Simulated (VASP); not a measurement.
Here is a VASP 6.6.1 calculation.

Contents of INCAR:

```
  ALGO = Normal
  EDIFF = 1E-6
  ENCUT = 500
  GGA = CA
  GGA_COMPAT = F
  ISIF = 2
  ISMEAR = -1
  LASPH = T
  LCHARG = T
  LELF = T
  LREAL = F
  LVHAR = T
  LWAVE = F
  NBANDS = 16
  NELM = 120
  PREC = Accurate
  SIGMA = 0.05
```

KPOINTS

```
k-points
0
Gamma
  8 8 8
```

The input POSCAR:

```
TiTe
1.0
    0.0000000000      2.7562729788      2.7562729788
    2.7562729788      0.0000000000      2.7562729788
    2.7562729788      2.7562729788      0.0000000000
Ti Te
1 1
Direct
    0.5000000000      0.5000000000      0.5000000000
    0.0000000000      0.0000000000      0.0000000000
```

Potentials or basis: VASP PAW LDA potentials, release 64 (Ti_sv, Te).

Run with:

```bash
$ cat potpaw_LDA.64/Ti_sv/POTCAR potpaw_LDA.64/Te/POTCAR > POTCAR
$ mpirun -np 1 vasp_std > vasp.out
```

(1) What does it give for the band gap on the k mesh?

(2) What does it give for the pressure?

Results:

(1) zero (band 9 reaches 10.43 eV, above the bottom of band 10 at 9.18 eV).

(2) 0.2 GPa.

Caveat: spin-orbit coupling is left out, which moves the levels of the heavy elements.

The LDA single point behind this (2 atoms in its input) took 10 s on one MPI rank of Intel Xeon Platinum 8488C (Sapphire Rapids). The host was shared, so the time is rough.
